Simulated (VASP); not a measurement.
# Al9H in VASP: further runs, part 2 of 2

VASP 6.6.1. The steps go on from the part before.

## Step 3: Single point, PBE

File INCAR:

```
PREC     = Accurate       # precision mode
ENCUT    = 520            # plane-wave cutoff, eV
EDIFF    = 1E-6           # SCF threshold, eV
ISMEAR   = 0              # smearing method
SIGMA    = 0.1            # smearing width, eV
LREAL    = F              # projectors in reciprocal space
LASPH    = T              # aspherical terms in the spheres
NELM     = 80             # most SCF steps
ALGO     = Normal         # electronic algorithm
ISIF     = 2              # what is computed and relaxed
LWAVE    = F              # write WAVECAR
LCHARG   = T              # write CHGCAR
LDIPOL   = T            
IDIPOL   = 3            
DIPOL    = 0.5 0.5 0.307
GGA      = PE             # functional
LELF     = T              # ELF
LVHAR    = T            
LVACPOTAV= T            
NBANDS   = 25             # bands
```

File KPOINTS:

```
regular mesh
0
Gamma
  9 3 1
```

File POSCAR:

```
Al9H
1.0
    2.8543223330      0.0000000000      0.0000000000
   -1.4271611665      9.7033329366      0.0000000000
    0.0000000000      0.0000000000     21.7902708969
Al H
9 1
Direct
    0.5324485604      0.0648971207      0.1835681630
    0.6709687938      0.3419375876      0.2292758741
    0.2986728405      0.5973456810      0.2384174163
    0.9263768872      0.8527537744      0.2475589585
    0.0639738222      0.1277383808      0.2937147080
    0.1995905480      0.4042696935      0.3452583266
    0.8288544886      0.6597110299      0.3524478004
    0.4526361687      0.9111292155      0.3607640453
    0.5925232094      0.1814597089      0.4034034702
    1.2175232094      0.8064597089      0.4121229580
```

Potentials or basis: VASP PAW PBE potentials, release 64 (Al, H).

Started as:

```sh
$ cat potpaw_PBE.64/Al/POTCAR potpaw_PBE.64/H/POTCAR > POTCAR
$ mpirun -np 1 vasp_std > vasp.out
```

OUTCAR:

```text
PREC = Accurate
   ENCUT = 520
   EDIFF = 1E-6
   ISMEAR = 0
   LREAL = F
   LASPH = T
   NELM = 80
   ISIF = 2
   GGA = PE

 ion  position               nearest neighbor table
   1  0.532  0.065  0.184-   5 2.86   5 2.86   2 2.87   4 2.87   4 2.87
   2  0.671  0.342  0.229-   1 2.87   3 2.87   3 2.87   5 2.89   5 2.89   6 2.96   6 2.97
   3  0.299  0.597  0.238-   4 2.87   4 2.87   2 2.87   2 2.87   7 2.93   7 2.93   6 2.99
   4  0.926  0.853  0.248-   5 2.85   3 2.87   3 2.87   1 2.87   1 2.87   8 2.90   8 2.91   7 2.96

   5  0.064  0.128  0.294-   9 2.83   9 2.83   4 2.85   1 2.86   1 2.86   2 2.89   2 2.89   6 2.91
                             8 2.93   8 2.93
   6  0.200  0.404  0.345-   7 2.86   7 2.87   9 2.88   9 2.89   5 2.91   2 2.96   2 2.97   3 2.99

   7  0.829  0.660  0.352-   8 2.83   8 2.83   6 2.86   6 2.87   3 2.93   3 2.93   4 2.96
   8  0.453  0.911  0.361-  10 1.60   9 2.78   7 2.83   7 2.83   4 2.90   4 2.91   5 2.93   5 2.93

   9  0.593  0.181  0.403-   8 2.78   5 2.83   5 2.83   6 2.88   6 2.89
  10  0.218  0.806  0.412-   8 1.60

  LATTYP: Found a base centered orthorhombic cell.
 ALAT       =     2.8543223330
 B/A-ratio  =     6.7990449603
 C/A-ratio  =     7.6341311018

  Lattice vectors:

 A1 = (   1.4271611665,  -9.7033329366,   0.0000000000)
 A2 = (   1.4271611665,   9.7033329366,   0.0000000000)
 A3 = (   0.0000000000,   0.0000000000,  21.7902708969)

Analysis of symmetry for initial positions (statically):
=====================================================================
 Subroutine PRICEL returns:
 Original cell was already a primitive cell.

 Routine SETGRP: Setting up the symmetry group for a
 base centered orthorhombic supercell.

 Subroutine GETGRP returns: Found  1 space group operations
 (whereof  1 operations were pure point group operations)
 out of a pool of  8 trial point group operations.
[... 171 lines left out ...]
   LEPSILON=     F    determine dielectric tensor
   LRPA    =     F    only Hartree local field effects (RPA)
 non-spin polarized calculation
 Gauss-broadening in eV      SIGMA  =   0.10
  energy-cutoff  :      520.00
  volume of cell :      603.51
 maximum number of plane-waves:     16329
 NGX is ok and might be reduce to    24

 dipolmoment           0.000000      0.000000     -0.102586 electrons x Angstroem

 number of electron      28.0000000 magnetization

 dipolmoment           0.000000      0.000000      0.006391 electrons x Angstroem

 Free energy of the ion-electron system (eV)
  ---------------------------------------------------
  ext. energy  EPLUGINS =         0.00000000
  ---------------------------------------------------
  free energy    TOTEN  =       -33.48463042 eV

  energy without entropy =      -33.46509141  energy(sigma->0) =      -33.47486091

 E-fermi :  -1.0837     XC(G=0):  -3.4804

 val. band max:       -1.1097393162   @ k =   0.4444   0.0000   0.0000
 cond. band min:      -1.0484573285   @ k =   0.3333   0.3333   0.0000
 fundamental gap:      0.0612819877
 Fermi energy:        -1.0836708405

 k-point     1 :       0.0000    0.0000    0.0000
  band No.  band energies     occupation
      1     -11.2585      2.00000
      2      -9.8966      2.00000
      3      -9.5102      2.00000
      4      -9.0468      2.00000
      5      -7.7703      2.00000
      6      -6.9998      2.00000
[... 381 lines left out ...]
     24       3.1276      0.00000
     25       3.2972      0.00000

------------------------ aborting loop because EDIFF is reached ----------------------------------------

  FORCE on cell =-STRESS in cart. coord.  units (eV):
  Direction    XX          YY          ZZ          XY          YZ          ZX
  --------------------------------------------------------------------------------------
  -------------------------------------------------------------------------------------
  Total       -5.7483928     -3.6558706     -0.0024445      1.4136341     -0.9554857     -0.7515903
  in kB      -15.2605590     -9.7054309     -0.0064896      3.7528484     -2.5365778     -1.9952862
  external PRESSURE =      -8.3241598 kB  Pullay stress =       0.0000000 kB

 VOLUME and BASIS-vectors are now :
 -----------------------------------------------------------------------------
  energy-cutoff  :      520.00
  volume of cell :      603.51
      direct lattice vectors                 reciprocal lattice vectors
     2.854322333  0.000000000  0.000000000     0.350345856  0.051528686  0.000000000
    -1.427161166  9.703332937  0.000000000     0.000000000  0.103057373  0.000000000
     0.000000000  0.000000000 21.790270897     0.000000000  0.000000000  0.045892041

 POSITION                                       TOTAL-FORCE (eV/Angst)
 -----------------------------------------------------------------------------------
      1.42716      0.62972      4.00000         0.055211      0.091102      0.130430
      1.42716      3.31793      4.99598         0.017572      0.281643     -0.021701
     -0.00000      5.79624      5.19518        -0.037917     -0.148599      0.032964
      1.42716      8.27455      5.39438         0.008220     -0.172002      0.054058
      0.00030      1.23949      6.40012         0.019602     -0.017107     -0.025439
     -0.00726      3.92276      7.52327         0.003237      0.107657      0.052625
      1.42430      6.40140      7.67993         0.235489     -0.507609     -0.117093
     -0.00836      8.84099      7.86115         0.143398      0.978083     -0.675910
      1.43228      1.76076      8.79027        -0.005609      0.056925      0.003738
     -0.53007      7.82535      8.98027        -0.439202     -0.670094      0.566327
 -----------------------------------------------------------------------------------
    total drift:                               -0.000007      0.000028     -0.000014

  FREE ENERGIE OF THE ION-ELECTRON SYSTEM (eV)
  ---------------------------------------------------
  free  energy   TOTEN  =       -33.4846304207 eV

  energy  without entropy=      -33.4650914080  energy(sigma->0) =      -33.47486091

 vacuum level on the upper side and lower side of the slab         3.119         3.077
```

Run time: 3.5 min. Hardware: 1 thread of AMD EPYC 9R45 (Zen 5), shared host; peak memory 0.69 GiB.

Results:

| Item | Value |
| --- | --- |
| Free energy | -33.4846 eV |
| Largest force | 1.198 eV/Å |
| Band gap on the k mesh | zero (bands 14 and 15 overlap by 0.65 eV) |

Forces on the atoms (eV/Å):
```
Al   0.055  0.091  0.130
Al   0.018  0.282 -0.022
Al  -0.038 -0.149  0.033
Al   0.008 -0.172  0.054
Al   0.020 -0.017 -0.025
Al   0.003  0.108  0.053
Al   0.235 -0.508 -0.117
Al   0.143  0.978 -0.676
Al  -0.006  0.057  0.004
H   -0.439 -0.670  0.566
```

## Step 4: Single point, PBE

File INCAR:

```
SYSTEM = Al9H
PREC = Accurate
ENCUT = 520
EDIFF = 1E-6
ISMEAR = 0
SIGMA = 0.1
LREAL = .FALSE.
LASPH = .TRUE.
NELM = 100
ALGO = Normal
ISIF = 2
LWAVE = .FALSE.
LCHARG = .FALSE.
LDIPOL = .TRUE.
IDIPOL = 3
DIPOL = 0.5 0.5 0.311
GGA = PE
NBANDS = 25
```

File KPOINTS:

```
regular mesh
0
G
  9 3 1
  0 0 0
```

POSCAR: that of step 3 with these lines changed.

```diff
@@ -17,2 +17,2 @@
     0.5925232094      0.1814597089      0.4034034702
-    1.2175232094      0.8064597089      0.4121229580
+    1.2175232094      0.8064597089      0.4575560783
```

Started as:

```sh
$ cat potpaw_PBE.64/Al/POTCAR potpaw_PBE.64/H/POTCAR > POTCAR
$ mpirun -np 1 vasp_std > vasp.out
```

Wall time 3.2 min (1 thread of AMD EPYC 9R45 (Zen 5), shared host); peak memory 0.65 GiB.

Results (log left out):

```
Free energy            : -32.4090 eV
Largest force          : 1.565 eV/Å
Band gap on the k mesh : zero (bands 14 and 15 overlap by 0.58 eV)
```

Forces in eV/Å, atoms in the order of the input:
```
Al   0.048  0.096  0.044
Al   0.016  0.210 -0.027
Al  -0.021 -0.118 -0.046
Al   0.017 -0.148 -0.123
Al  -0.010  0.001  0.003
Al   0.006  0.093  0.038
Al   0.125 -0.217  0.322
Al  -0.271 -0.383  1.231
Al  -0.009  0.084  0.073
H    0.098  0.382 -1.515
```

Levels at points of the mesh, in eV from the Fermi level:
| k point | band 10 | band 11 | band 12 | band 13 | band 14 | band 15 | band 16 | band 17 | band 18 | band 19 |
| --- | --- | --- | --- | --- | --- | --- | --- | --- | --- | --- |
| (0.00, 0.00, 0.00) | -2.70 | -2.09 | -1.61 | -1.40 | -1.22 | -0.05 | 1.06 | 2.00 | 2.36 | 2.63 |

## Step 5: Single point, PBE

File INCAR:

```
SYSTEM = Al9H
PREC = Accurate ; ENCUT = 520
EDIFF = 1E-6 ; ISMEAR = 0
SIGMA = 0.1 ; LREAL = .FALSE.
LASPH = .TRUE. ; NELM = 100
ALGO = Normal ; ISIF = 2
LWAVE = .FALSE. ; LCHARG = .FALSE.
LDIPOL = .TRUE. ; IDIPOL = 3
DIPOL = 0.5 0.5 0.315 ; GGA = PE
NBANDS = 25
```

File KPOINTS:

```
Automatic mesh
0
G
  9 3 1
  0 0 0
```

POSCAR: that of step 4 with these lines changed.

```diff
@@ -17,2 +17,2 @@
     0.5925232094      0.1814597089      0.4034034702
-    1.2175232094      0.8064597089      0.4575560783
+    1.2175232094      0.8064597089      0.4983999946
```

Started as:

```sh
$ cat potpaw_PBE.64/Al/POTCAR potpaw_PBE.64/H/POTCAR > POTCAR
$ mpirun -np 1 vasp_std > vasp.out
```

Run time: 3.8 min. Hardware: 1 thread of AMD EPYC 9R45 (Zen 5), shared host; peak memory 0.69 GiB.

It converged, with:

```
Free energy            : -31.5867 eV
Largest force          : 0.497 eV/Å
Band gap on the k mesh : zero (bands 14 and 15 overlap by 0.91 eV)
```

Forces in eV/Å, atoms in the order of the input:
```
Al   0.026  0.152  0.019
Al   0.005  0.109 -0.033
Al  -0.014 -0.017 -0.050
Al  -0.007 -0.167 -0.227
Al  -0.026  0.009 -0.021
Al   0.016  0.105  0.052
Al   0.026 -0.105  0.208
Al  -0.038 -0.162  0.468
Al  -0.008 -0.009  0.065
H    0.020  0.085 -0.482
```

Levels at points of the mesh, in eV from the Fermi level:
| k point | band 12 | band 13 | band 14 | band 15 | band 16 | band 17 |
| --- | --- | --- | --- | --- | --- | --- |
| (0.00, 0.00, 0.00) | -1.61 | -1.39 | -1.17 | -0.57 | 1.04 | 2.01 |

## Step 6: Single point, PBE

File INCAR:

```
SYSTEM = Al9H
PREC = Accurate ; ENCUT = 520
EDIFF = 1E-7 ; ISMEAR = 0
SIGMA = 0.1 ; LREAL = .False.
LASPH = .True. ; NELM = 100
ALGO = Normal ; ISIF = 2
LWAVE = .False. ; LCHARG = .True.
LDIPOL = .True. ; IDIPOL = 3
DIPOL = 0.5 0.5 0.321 ; GGA = PE
LELF = .True. ; LVHAR = .True.
LVACPOTAV = .True. ; NBANDS = 25
```

File KPOINTS:

```
regular mesh
0
Gamma
  9 3 1
  0 0 0
```

POSCAR: that of step 5 with these lines changed.

```diff
@@ -17,2 +17,2 @@
     0.5925232094      0.1814597089      0.4034034702
-    1.2175232094      0.8064597089      0.4983999946
+    1.2175232094      0.8064597089      0.5534704435
```

Potentials or basis: VASP PAW PBE potentials, release 64 (Al, H).

Started as:

```sh
$ cat potpaw_PBE.64/Al/POTCAR potpaw_PBE.64/H/POTCAR > POTCAR
$ mpirun -np 1 vasp_std > vasp.out
```

OUTCAR:

```text
SYSTEM = Al9H
   PREC = Accurate
   ENCUT = 520
   EDIFF = 1E-7
   ISMEAR = 0
   LREAL = .False.
   LASPH = .True.
   NELM = 100
   ISIF = 2
   GGA = PE

 ion  position               nearest neighbor table
   1  0.532  0.065  0.184-   5 2.86   5 2.86   2 2.87   4 2.87   4 2.87
   2  0.671  0.342  0.229-   1 2.87   3 2.87   3 2.87   5 2.89   5 2.89   6 2.96   6 2.97
   3  0.299  0.597  0.238-   4 2.87   4 2.87   2 2.87   2 2.87   7 2.93   7 2.93   6 2.99
   4  0.926  0.853  0.248-   5 2.85   3 2.87   3 2.87   1 2.87   1 2.87   8 2.90   8 2.91   7 2.96

   5  0.064  0.128  0.294-   9 2.83   9 2.83   4 2.85   1 2.86   1 2.86   2 2.89   2 2.89   6 2.91
[... 634 lines left out ...]
 VOLUME and BASIS-vectors are now :
 -----------------------------------------------------------------------------
  energy-cutoff  :      520.00
  volume of cell :      603.51
      direct lattice vectors                 reciprocal lattice vectors
     2.854322333  0.000000000  0.000000000     0.350345856  0.051528686  0.000000000
    -1.427161166  9.703332937  0.000000000     0.000000000  0.103057373  0.000000000
     0.000000000  0.000000000 21.790270897     0.000000000  0.000000000  0.045892041

 POSITION                                       TOTAL-FORCE (eV/Angst)
 -----------------------------------------------------------------------------------
      1.42716      0.62972      4.00000         0.009109      0.177875      0.111466
      1.42716      3.31793      4.99598         0.002368      0.068931     -0.017232
     -0.00000      5.79624      5.19518        -0.006235      0.001325      0.009219
      1.42716      8.27455      5.39438        -0.004906     -0.175159     -0.200573
      0.00030      1.23949      6.40012        -0.003861      0.021727     -0.027299
     -0.00726      3.92276      7.52327         0.013941      0.091310      0.047010
      1.42430      6.40140      7.67993         0.001875     -0.110736      0.034192
     -0.00836      8.84099      7.86115        -0.000836     -0.033745      0.135764
      1.43228      1.76076      8.79027        -0.012593     -0.047727     -0.013658
     -0.53007      7.82535     12.06027         0.001140      0.006199     -0.078890
 -----------------------------------------------------------------------------------
    total drift:                               -0.000104     -0.000038      0.000046

  FREE ENERGIE OF THE ION-ELECTRON SYSTEM (eV)
  ---------------------------------------------------
  free  energy   TOTEN  =       -31.3355209474 eV

  energy  without entropy=      -31.3162412291  energy(sigma->0) =      -31.32588109

 vacuum level on the upper side and lower side of the slab         4.295         2.542
```

OSZICAR:

```text
N       E                     dE             d eps       ncg     rms          rms(c)
DAV:   1     0.922649630424E+02    0.92265E+02   -0.79375E+03   700   0.756E+02
DAV:   2    -0.266045876835E+02   -0.11887E+03   -0.11289E+03  1011   0.129E+02
DAV:   3    -0.323201849776E+02   -0.57156E+01   -0.55818E+01   884   0.287E+01
DAV:   4    -0.325671266181E+02   -0.24694E+00   -0.24675E+00  1208   0.716E+00
[... 19 lines left out ...]
DAV:  24    -0.313355193734E+02   -0.11472E-05   -0.54298E-08   596   0.780E-04    0.301E-04
DAV:  25    -0.313355206900E+02   -0.13166E-05   -0.15725E-07   629   0.844E-04    0.248E-04
DAV:  26    -0.313355207950E+02   -0.10494E-06   -0.13447E-08   565   0.436E-04    0.144E-04
DAV:  27    -0.313355209063E+02   -0.11136E-06   -0.13599E-08   551   0.377E-04    0.716E-05
DAV:  28    -0.313355209474E+02   -0.41072E-07   -0.25472E-09   494   0.262E-04
   1 F= -.31335521E+02 E0= -.31325881E+02  d E =-.192797E-01
```

Wall time 4.6 min (1 thread of AMD EPYC 9R45 (Zen 5), shared host); peak memory 0.69 GiB.

What came out:

```
Free energy            : -31.3355 eV
Largest force          : 0.266 eV/Å
Band gap on the k mesh : zero (bands 14 and 15 overlap by 1.14 eV)
```

Forces in eV/Å, atoms in the order of the input:
```
Al   0.009  0.178  0.111
Al   0.002  0.069 -0.017
Al  -0.006  0.001  0.009
Al  -0.005 -0.175 -0.201
Al  -0.004  0.022 -0.027
Al   0.014  0.091  0.047
Al   0.002 -0.111  0.034
Al  -0.001 -0.034  0.136
Al  -0.013 -0.048 -0.014
H    0.001  0.006 -0.079
```

Levels at points of the mesh, in eV from the Fermi level:
```
           k point  band 11  band 12  band 13  band 14  band 15  band 16  band 17  band 18
(0.00, 0.00, 0.00)    -1.90    -1.62    -1.44    -1.12    -0.91     0.97     1.94     2.14
```

## Step 7: Overview

| cell | gap on the mesh (eV) | largest force (eV/Å) |
| --- | --- | --- |
| as given, atomic positions A | none | 0.26 |
| as given, atomic positions B | none | 1.20 |
| as given, atomic positions C | none | 1.57 |
| as given, atomic positions D | none | 0.50 |
| as given, atomic positions E | none | 0.27 |

Alike in all rows: task single point; level PBE; potentials or basis VASP PAW PBE potentials, release 64 (Al, H); no spin polarisation; k mesh 9 × 3 × 1; cutoff (eV) 520; smearing gaussian 0.1 eV.

Total energies depend on the potentials used, so only differences within one code and one set of settings carry meaning.

The gap in the log of VASP goes by the Fermi energy; the results here count the filled bands.